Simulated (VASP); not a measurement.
Input of a VASP 6.6.1 run:

The input INCAR:

```
PREC = Accurate
ENCUT = 600
EDIFF = 1E-8
ISMEAR = 0
SIGMA = 0.01
LREAL = False
LASPH = True
NELM = 80
ALGO = Normal
ISIF = 3
LWAVE = False
LCHARG = True
GGA = PE
NBANDS = 11
IBRION = 6
NFREE = 2
POTIM = 0.015
NSW = 1
```

The input KPOINTS:

```
Automatic mesh
0
Gamma
  12 12 12
```

File POSCAR:

```
Si
1.0
    0.0000000000      2.5821775002      2.5821775002
    2.5821775002      0.0000000000      2.5821775002
    2.5821775002      2.5821775002      0.0000000000
Si
2
Direct
    0.5000000000      0.5000000000      0.5000000000
    0.7500000000      0.7500000000      0.7500000000
```

Potentials or basis: VASP PAW PBE potentials, release 64 (Si).

Launch:

```console
$ cat potpaw_PBE.64/Si/POTCAR > POTCAR
$ mpirun -np 1 vasp_std > vasp.out
```

Problem. What does it give for the elastic constants C11, C12, C44?

Solution. 232, 142, 77 GPa.

Problem. What does it give for the Voigt bulk modulus?

Solution. 172 GPa.

Problem. Estimate the highest phonon frequency at Γ.

Solution. 595 cm⁻¹.

Clamped-ion elastic tensor (GPa):
```
232 142 142   0   0   0
142 232 142   0   0   0
142 142 232   0   0   0
  0   0   0 158   0   0
  0   0   0   0 158   0
  0   0   0   0   0 158
```

On the elastic constants: the cell is under a pressure of 21.9 GPa, the mean of the first three numbers on OUTCAR's first "in kB" line. With IBRION = 6, VASP's tables follow a convention in which the nine constants of the upper-left block (C11, C12, …, C33) lack the cell's pressure, while stability, moduli and sound speeds follow from the slopes of stress against strain, which include it. So 21.9 GPa was added to those nine, and the others, such as C44, are unchanged. That makes C11 232 GPa in place of 210, and the Voigt bulk modulus 172 GPa in place of 150.

Caveat: the cell is under stress, which shifts elastic constants.

The PBE elastic-constant run behind this (2 atoms in its input) took 8.8 min of wall time on one MPI rank of Intel Xeon 6975P-C (Granite Rapids). The host was shared with other jobs.
